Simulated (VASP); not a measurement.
Wanted: the native input for a VASP 6.6.1 run.

| Property | Result |
| --- | --- |
| Task | single point |
| Functional | PBE |
| Potentials or basis | VASP PAW PBE potentials, release 64 (I, As, Zn) |
| Cutoff | 520 eV |
| k mesh | 4 × 4 × 3 |
| Occupations | fermi-dirac, width 0.1 eV |
| Spin | no spin polarisation |
| Dipole correction | no |
| Further INCAR settings | ALGO = Normal; EDIFF = 1e-06; NBANDS = 26 |

The structure of ZnAs2I2 lies in POSCAR:

```
ZnAs2I2
1.0
    4.9578390000      0.0000000000      0.0000000000
   -2.4789200000      4.2936170000      0.0000000000
    0.0000000000      0.0000000000      7.9489920000
I As Zn
2 2 1
Direct
    0.3333000000      0.6667000000      0.3694400000
    0.6667000000      0.3333000000      0.6305600000
    0.3333000000      0.6667000000      0.7679300000
    0.6667000000      0.3333000000      0.2320700000
    0.0000000000      0.0000000000      0.0000000000
```

The input as run:

INCAR

```
SYSTEM = ZnAs2I2
ALGO = Normal ; EDIFF = 1E-6
ENCUT = 520 ; GGA = PE
ISIF = 2 ; ISMEAR = -1
LASPH = .True. ; LCHARG = .True.
LELF = .True. ; LREAL = .False.
LVHAR = .True. ; LWAVE = .False.
NBANDS = 26 ; NELM = 100
PREC = Accurate ; SIGMA = 0.1
```

KPOINTS

```
k-points
0
Gamma
  4 4 3
  0 0 0
```

Potentials or basis: VASP PAW PBE potentials, release 64 (I, As, Zn).

Launch:

```console
$ cat potpaw_PBE.64/I/POTCAR potpaw_PBE.64/As/POTCAR potpaw_PBE.64/Zn/POTCAR > POTCAR
$ mpirun -np 1 vasp_std > vasp.out
```

It gave:

```
Pressure               : -1.7 GPa
Largest force          : 1.028 eV/Å
Band gap on the k mesh : zero (bands 18 and 19 overlap by 0.38 eV)
```

Caveat: the k points lie up to 0.37 Å⁻¹ apart; spin-orbit coupling is left out, which moves the levels of the heavy elements; forces of over 1 eV/Å act on the atoms, so gaps and moduli don't describe the material at rest.

Wall time 67 s on 1 thread of Intel Xeon 8481C, with other jobs on the host, peak memory 0.34 GiB.
